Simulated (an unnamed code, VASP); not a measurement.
**One calculation of LiTi3, two programs**

The input INCAR:

```
SYSTEM = LiTi3
PREC     = Accurate       ! precision mode
ENCUT    = 600            ! plane-wave cutoff, eV
EDIFF    = 1E-7           ! SCF threshold, eV
ISMEAR   = 0              ! smearing method
SIGMA    = 0.1            ! smearing width, eV
LREAL    = .False.        ! projectors in reciprocal space
LASPH    = .True.         ! aspherical terms in the spheres
NELM     = 80             ! most SCF steps
ALGO     = Normal         ! electronic algorithm
ISIF     = 3              ! what is computed and relaxed
LWAVE    = .False.        ! write WAVECAR
LCHARG   = .False.        ! write CHGCAR
GGA      = PE             ! functional
IBRION   = 2              ! ionic algorithm
NSW      = 90             ! ionic steps
EDIFFG   = -0.04          ! ionic threshold
```

File KPOINTS:

```
regular mesh
0
Gamma
  6 6 6
  0 0 0
```

The input POSCAR:

```
LiTi3
1.0
   -1.8431181390      1.8431181390      4.1170950637
    1.8431181390     -1.8431181390      4.1170950637
    1.8431181390      1.8431181390     -4.1170950637
Li Ti
1 3
Direct
    0.0000000000      0.0000000000      0.0000000000
    0.5000000000      0.5000000000      0.0000000000
    0.2500000000      0.7500000000      0.5000000000
    0.7500000000      0.2500000000      0.5000000000
```

Input for the unnamed code:

```yaml
crystal:
  lattice:
    - [-1.843118139, 1.843118139, 4.1170950637]
    - [1.843118139, -1.843118139, 4.1170950637]
    - [1.843118139, 1.843118139, -4.1170950637]
  atoms:
    - { symbol: Li, position: [0.0, 0.0, 0.0] }
    - { symbol: Ti, position: [0.5, 0.5, 0.0] }
    - { symbol: Ti, position: [0.25, 0.75, 0.5] }
    - { symbol: Ti, position: [0.75, 0.25, 0.5] }
basis:
  ecutwfc: 420
kpoints:
  mp_grid: { grid: [6, 6, 6] }
hamiltonian:
  xc: pbe
scf:
  occupations: { method: gaussian, width: 0.1 }
  lower_state_search: "off"
output:
  forces: true
  stress: true
  eigenvalues: true
relax:
  adjacent_minimum: "off"
  f_tol: 0.04
  max_steps: 70
  cell: { stress_tol: 0.4 }
```

Alike in both runs: task relaxation of cell and atoms; functional PBE; k mesh 6 × 6 × 6; occupations gaussian, width 0.1 eV; no spin polarisation.

```csv
,VASP,unnamed code
version,VASP 6.6.1,unnamed code
potentials or method,"VASP PAW PBE potentials, release 64 (Li_sv, Ti_sv), cutoff 600 eV","scalar-relativistic, plane waves, PAW"
valence electrons in the cell,39,39
```

|  | VASP | unnamed code | unnamed code less VASP |
| --- | --- | --- | --- |
| gap on the k mesh at the Fermi level, each at its own relaxed structure (eV) | none | none | - |
| relaxed volume (Å³/atom) | 16.55 | 16.58 | +0.032 |
| relaxed length of the cell vector where the two differ most in proportion (Å) | 5.015 | 5.011 | -0.0040 |

A gap of «none» marks a metal or a gap that the smearing closes.

The k mesh is coarse, so the values compare programs but aren't converged. Noted on VASP's run: the cutoff is under 1.25 times that of the potentials, so the pressure is a little rough; the volume moved by over 15 %.

Cost of the runs:

|  | unnamed code | VASP |
| --- | --- | --- |
| wall time | 20 s | not given |
| run on | 1 thread | 1 core |
| processor | Arm Neoverse V2 | Intel Xeon Platinum 8488C (Sapphire Rapids) |
| launch command | `dft run input.yaml --threads 1 --pin off --max-ram 2560MiB --backend cpu --events-out ev --progress --plain --runs-dir out` | `mpirun -np 1 vasp_std > vasp.out` |

Each run was timed once on a shared host, so it is rough. The unnamed code's time covers its whole relaxation, of 7 steps. The unnamed code was a development build. These times show the scale of the cost.
